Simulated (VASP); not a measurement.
A run of VASP 6.6.1:

File INCAR:

```
PREC = Accurate ; ENCUT = 500
EDIFF = 1E-6 ; ISMEAR = 0
SIGMA = 0.01 ; LREAL = False
LASPH = True ; NELM = 120
ALGO = Normal ; ISIF = 2
LWAVE = False ; LCHARG = False
GGA = PE ; NBANDS = 20
GGA_COMPAT = False
```

File KPOINTS:

```
regular mesh
0
Gamma
  4 4 4
```

File POSCAR:

```
SnSe2
1.0
    1.9122916090      1.1040620752      6.3350940106
   -1.9122916090      1.1040620752      6.3350940106
    0.0000000000     -2.2081241505      6.3350940106
Sn Se
1 2
Direct
    0.0000000000      0.0000000000      0.0000000000
    0.2505568934      0.2505568934      0.2505568934
    0.7494431066      0.7494431066      0.7494431066
```

Potentials or basis: VASP PAW PBE potentials, release 64 (Sn_d, Se).

The run is started by

```bash
$ cat potpaw_PBE.64/Sn_d/POTCAR potpaw_PBE.64/Se/POTCAR > POTCAR
$ mpirun -np 1 vasp_std > vasp.out
```

Hardware: 1 thread of Intel Xeon 8481C, with other jobs on the host.

Task: Estimate the wall time of this run.

Result: It took 33 s on 1 thread of Intel Xeon 8481C, on a shared host, peak memory 0.33 GiB. Counts: scf iterations 12, k points 13.
